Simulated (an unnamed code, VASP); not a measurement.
## Two plane-wave programs on CsCl

```
CELL_PARAMETERS angstrom
-1.10975 3.05181 3.05181
3.05181 -1.10975 3.05181
3.05181 3.05181 -1.10975
ATOMIC_POSITIONS crystal
Cs 0.00000 0.00000 0.00000
Cl 0.50000 0.50000 0.50000
```

Alike in both runs: task single point; functional PBEsol; k mesh 6 × 6 × 6; occupations gaussian, width 0.05 eV; no spin polarisation.

```csv
,VASP,unnamed code
version,VASP 6.6.1,unnamed code
potentials or method,"VASP PAW PBE potentials, release 64 (Cs_sv, Cl), cutoff 500 eV","scalar-relativistic, plane waves, PAW"
valence electrons in the cell,16,16
```

VASP gave:

| Property | Result |
| --- | --- |
| gap on the k mesh at the Fermi level (eV) | 4.27 |
| least direct gap on the mesh (eV) | 4.27 |
| pressure (GPa) | -2.0 |
| traceless stress, the component that is largest in VASP (GPa) | 0.26 |

Question: Estimate the unnamed code's values.

Answer: gap on the k mesh at the Fermi level (eV): 4.28; least direct gap on the mesh (eV): 4.28; pressure (GPa): -2.0; traceless stress, the component that is largest in VASP (GPa): 0.27.

VASP's potentials were made for PBE, not for PBEsol.

Spin-orbit coupling is off throughout.
